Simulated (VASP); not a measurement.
# Au (Fd-3m) in VASP: further runs, part 2 of 2

VASP 6.6.1.

**3. Single point, r2SCAN**

This run uses another cell than the first one, of 29.23 Å³/atom.

POSCAR

```
Au
1.0
    0.0000000000      3.0803033950      3.0803033950
    3.0803033950      0.0000000000      3.0803033950
    3.0803033950      3.0803033950      0.0000000000
Au
2
Direct
    0.0000000000      0.0000000000      0.0000000000
    0.2500000000      0.2500000000      0.2500000000
```

INCAR.step1

```
  PREC = Accurate
  ENCUT = 550
  ISMEAR = -1
  SIGMA = 0.05
  LREAL = False
  LASPH = True
  NELM = 120
  NBANDS = 18
  GGA = PE
  ALGO = Normal
  EDIFF = 1E-5
  LWAVE = True
  LCHARG = False
  GGA_COMPAT = False
```

INCAR.step2

```
  PREC = Accurate
  ENCUT = 550
  EDIFF = 1E-6
  ISMEAR = -1
  SIGMA = 0.05
  LREAL = False
  LASPH = True
  NELM = 120
  ALGO = Normal
  ISIF = 2
  LWAVE = False
  LCHARG = False
  METAGGA = R2SCAN
  LMIXTAU = True
  NBANDS = 18
  ISTART = 1
  GGA_COMPAT = False
```

KPOINTS

```
regular mesh
0
Gamma
  10 10 10
```

Potentials or basis: VASP PAW PBE potentials, release 64 (Au).

Command:

```console
> cat potpaw_PBE.64/Au/POTCAR > POTCAR
> cp INCAR.step1 INCAR
> mpirun -np 1 vasp_std > vasp.out
> cp INCAR.step2 INCAR
> mpirun -np 1 vasp_std > vasp.out
```

OUTCAR:

```text
PREC = Accurate
   ENCUT = 550
   EDIFF = 1E-6
   ISMEAR = -1
   LREAL = False
   LASPH = True
   NELM = 120
   ISIF = 2
   METAGGA = R2SCAN
   ISTART = 1

 ion  position               nearest neighbor table
   1  0.000  0.000  0.000-   2 2.67   2 2.67   2 2.67   2 2.67
   2  0.250  0.250  0.250-   1 2.67   1 2.67   1 2.67   1 2.67

  LATTYP: Found a face centered cubic cell.
 ALAT       =     6.1606067900

  Lattice vectors:

 A1 = (   0.0000000000,   3.0803033950,   3.0803033950)
 A2 = (   3.0803033950,   0.0000000000,   3.0803033950)
 A3 = (   3.0803033950,   3.0803033950,   0.0000000000)

Analysis of symmetry for initial positions (statically):
=====================================================================
 Subroutine PRICEL returns:
 Original cell was already a primitive cell.

 Routine SETGRP: Setting up the symmetry group for a
 face centered cubic supercell.

 Subroutine GETGRP returns: Found 48 space group operations
 (whereof 24 operations were pure point group operations)
 out of a pool of 48 trial point group operations.

The static configuration has the point symmetry T_d .
 The point group associated with its full space group is O_h .

Analysis of symmetry for dynamics (positions and initial velocities):
=====================================================================
 Subroutine PRICEL returns:
 Original cell was already a primitive cell.

 Routine SETGRP: Setting up the symmetry group for a
 face centered cubic supercell.

 Subroutine GETGRP returns: Found 48 space group operations
 (whereof 24 operations were pure point group operations)
 out of a pool of 48 trial point group operations.

The dynamic configuration has the point symmetry T_d .
 The point group associated with its full space group is O_h .

 Subroutine INISYM returns: Found 48 space group operations
 (whereof 24 operations are pure point group operations),
 and found     1 'primitive' translations

----------------------------------------------------------------------------------------

                                     Primitive cell

  volume of cell :      58.4535

  direct lattice vectors                    reciprocal lattice vectors
     0.000000000  3.080303395  3.080303395    -0.162321673  0.162321673  0.162321673
     3.080303395  0.000000000  3.080303395     0.162321673 -0.162321673  0.162321673
     3.080303395  3.080303395  0.000000000     0.162321673  0.162321673 -0.162321673

  length of vectors
     4.356206837  4.356206837  4.356206837     0.281149385  0.281149385  0.281149385

  position of ions in fractional coordinates (direct lattice)
     0.000000000  0.000000000  0.000000000
     0.250000000  0.250000000  0.250000000

  ion indices of the primitive-cell ions
   primitive index   ion index
                 1           1
                 2           2

----------------------------------------------------------------------------------------

 KPOINTS: regular mesh

Automatic generation of k-mesh.
 Grid dimensions read from file:
 generate k-points for:   10   10   10

 Generating k-lattice:

  Cartesian coordinates                     Fractional coordinates (reciprocal lattice)
    -0.016232167  0.016232167  0.016232167     0.100000000  0.000000000  0.000000000
     0.016232167 -0.016232167  0.016232167     0.000000000  0.100000000  0.000000000
     0.016232167  0.016232167 -0.016232167     0.000000000  0.000000000  0.100000000

  Length of vectors
     0.028114938  0.028114938  0.028114938

  Shift w.r.t. Gamma in fractional coordinates (k-lattice)
     0.000000000  0.000000000  0.000000000

 Subroutine IBZKPT returns following result:
 ===========================================

 Found     47 irreducible k-points:

 Following reciprocal coordinates:
            Coordinates               Weight
  0.000000  0.000000  0.000000      1.000000
  0.100000  0.000000  0.000000      8.000000
  0.200000  0.000000  0.000000      8.000000
  0.300000  0.000000  0.000000      8.000000
  0.400000  0.000000  0.000000      8.000000
  0.500000  0.000000  0.000000      4.000000
[... 16 lines left out ...]
  0.300000  0.300000  0.000000      6.000000
  0.400000  0.300000  0.000000     24.000000
 [... further k-points ...]
   k-points           NKPTS =     47   k-points in BZ     NKDIM =     47   number of bands    NBANDS=     18
   number of dos      NEDOS =    301   number of ions     NIONS =      2
   total plane-waves  NPLWV =  46656
   dimension x,y,z NGX =    36 NGY =   36 NGZ =   36
   dimension x,y,z NGXF=    72 NGYF=   72 NGZF=   72
   ions per type =               2
   NGX,Y,Z   is equivalent  to a cutoff of  13.74, 13.74, 13.74 a.u.
   NGXF,Y,Z  is equivalent  to a cutoff of  27.48, 27.48, 27.48 a.u.
 SYSTEM =  unknown system
   PREC   = accura    normal or accurate (medium, high low for compatibility)
   ISTART =      1    job   : 0-new  1-cont  2-samecut
   ICHARG =      0    charge: 1-file 2-atom 10-const
   ISPIN  =      1    spin polarized calculation?
   LNONCOLLINEAR =      F non collinear calculations
   LSORBIT =      F    spin-orbit coupling
   LASPH  =      T    aspherical Exc in radial PAW
   ENCUT  =  550.0 eV  40.42 Ry    6.36 a.u.   8.33  8.33  8.33*2*pi/ulx,y,z
   NELM   =    120;   NELMIN=  2; NELMDL=  0     # of ELM steps
   EDIFF  = 0.1E-05   stopping-criterion for ELM
   LREAL  =      F    real-space projection
   EDIFFG = 0.1E-04   stopping-criterion for IOM
   NSW    =      0    number of steps for IOM
   IBRION =     -1    ionic relax: 0-MD 1-quasi-New 2-CG
   NFREE  =      0    steps in history (QN), initial steepest desc. (CG)
   ISIF   =      2    stress and relaxation
   ISYM   =      2    0-nonsym 1-usesym 2-fastsym
   POTIM  = 0.5000    time-step for ionic-motion
   TEBEG  =    0.0;   TEEND  =   0.0 temperature during run
   PSTRESS=    0.0 pullay stress
   NELECT =      22.0000    total number of electrons
   NUPDOWN=      -1.0000    fix difference up-down
   EMIN   =  10.00;   EMAX   =-10.00  energy-range for DOS
   EFERMI =   0.00;   METHOD = LEGACY
   ISMEAR =    -1;   SIGMA  =   0.05  broadening in eV -4-tet -1-fermi 0-gaus
   EFERMI_NEDOS =   21; number of points for ismear=-14 and -15
   IALGO  =     38    algorithm
   IMIX   =      4    mixing-type and parameters
     AMIX     =   0.40;   BMIX     =  1.00
     AMIX_MAG =   1.60;   BMIX_MAG =  1.00
  volume/ion in A,a.u.               =      29.23       197.23
  Fermi-wavevector in a.u.,A,eV,Ry     =   1.181986  2.233629 19.008567  1.397090
  Thomas-Fermi vector in A             =   2.318249
   LORBIT       =      0    0 simple, 1 ext, 2 COOP (PROOUT), +10 PAW based schemes
   METAGGA = R2SCAN    functional components
   LHFCALC =     F    Hartree Fock is set to
   AEXX    =    0.0000 exact exchange contribution
   IVDW    =     0    specifies the selected vdW correction
   LEPSILON=     F    determine dielectric tensor
   LRPA    =     F    only Hartree local field effects (RPA)
 non-spin polarized calculation
  energy-cutoff  :      550.00
  volume of cell :       58.45
 maximum number of plane-waves:      1736
 NGX is ok and might be reduce to    36
   NGX = 17   NGY = 17   NGZ = 17

 number of electron      22.0000001 magnetization

 Free energy of the ion-electron system (eV)
  ---------------------------------------------------
  ext. energy  EPLUGINS =         0.00000000
  ---------------------------------------------------
  free energy    TOTEN  =       -99.59179415 eV

  energy without entropy =      -99.58829771  energy(sigma->0) =      -99.59004593

 E-fermi :   2.5802     XC(G=0):  -9.9361

 val. band max:        2.5670461589   @ k =   0.5000   0.1000   0.0000
 cond. band min:       2.7451139250   @ k =  -0.4000   0.4000   0.0000
 fundamental gap:      0.1780677660
 Fermi energy:         2.5801509409

 k-point     1 :       0.0000    0.0000    0.0000
  band No.  band energies     occupation
      1      -3.4273      2.00000
      2      -1.6409      2.00000
      3      -1.6409      2.00000
      4      -1.6343      2.00000
      5      -1.6343      2.00000
      6      -1.6343      2.00000
[... 10 lines left out ...]
     17      13.5079      0.00000
     18      13.5079      0.00000
[... 463 lines left out ...]
 k-point    24 :       0.4000    0.3000    0.0000
  band No.  band energies     occupation
      1      -2.1069      2.00000
      2      -1.9319      2.00000
      3      -1.7520      2.00000
      4      -1.7259      2.00000
      5      -0.9390      2.00000
      6      -0.8591      2.00000
[... 10 lines left out ...]
     17      17.3798      0.00000
     18      18.1523      0.00000

 [... further k-points ...]

------------------------ aborting loop because EDIFF is reached ----------------------------------------

  FORCE on cell =-STRESS in cart. coord.  units (eV):
  Direction    XX          YY          ZZ          XY          YZ          ZX
  --------------------------------------------------------------------------------------
  -------------------------------------------------------------------------------------
  Total       -0.8565112     -0.8565112     -0.8565112     -0.0000000     -0.0000000     -0.0000000
  in kB      -23.4764896    -23.4764896    -23.4764896     -0.0000000     -0.0000000     -0.0000000
  external PRESSURE =     -23.4764896 kB  Pullay stress =       0.0000000 kB

 VOLUME and BASIS-vectors are now :
 -----------------------------------------------------------------------------
  energy-cutoff  :      550.00
  volume of cell :       58.45
      direct lattice vectors                 reciprocal lattice vectors
     0.000000000  3.080303395  3.080303395    -0.162321673  0.162321673  0.162321673
     3.080303395  0.000000000  3.080303395     0.162321673 -0.162321673  0.162321673
     3.080303395  3.080303395  0.000000000     0.162321673  0.162321673 -0.162321673

 POSITION                                       TOTAL-FORCE (eV/Angst)
 -----------------------------------------------------------------------------------
      0.00000      0.00000      0.00000         0.000000      0.000000      0.000000
      1.54015      1.54015      1.54015        -0.000000     -0.000000     -0.000000
 -----------------------------------------------------------------------------------
    total drift:                                0.000000      0.000000      0.000000

  FREE ENERGIE OF THE ION-ELECTRON SYSTEM (eV)
  ---------------------------------------------------
  free  energy   TOTEN  =       -99.5917941471 eV

  energy  without entropy=      -99.5882977101  energy(sigma->0) =      -99.59004593
```

It took 4 min on 1 thread of Intel Xeon 8259CL, shared host; peak memory 0.24 GiB.

What came out:

```
Free energy            : -99.5918 eV
Pressure               : -2.3 GPa
Band gap on the k mesh : zero (bands 11 and 12 overlap by 0.71 eV)
```

Levels at points of the mesh, in eV from the Fermi level:
| k point | band 9 | band 10 | band 11 | band 12 | band 13 | band 14 |
| --- | --- | --- | --- | --- | --- | --- |
| (0.00, 0.00, 0.00) | -2.36 | -1.41 | -1.41 | 8.78 | 9.88 | 9.88 |
| (0.50, 0.00, 0.00) | -1.52 | -1.52 | -0.70 | -0.42 | 7.03 | 7.03 |
| (0.50, 0.50, 0.00) | -1.34 | -1.34 | 0.26 | 0.26 | 3.99 | 3.99 |

Caveat: the PAW data sets were made with another functional, which shifts forces and pressure a little; spin-orbit coupling is left out, which moves the levels of the heavy elements.
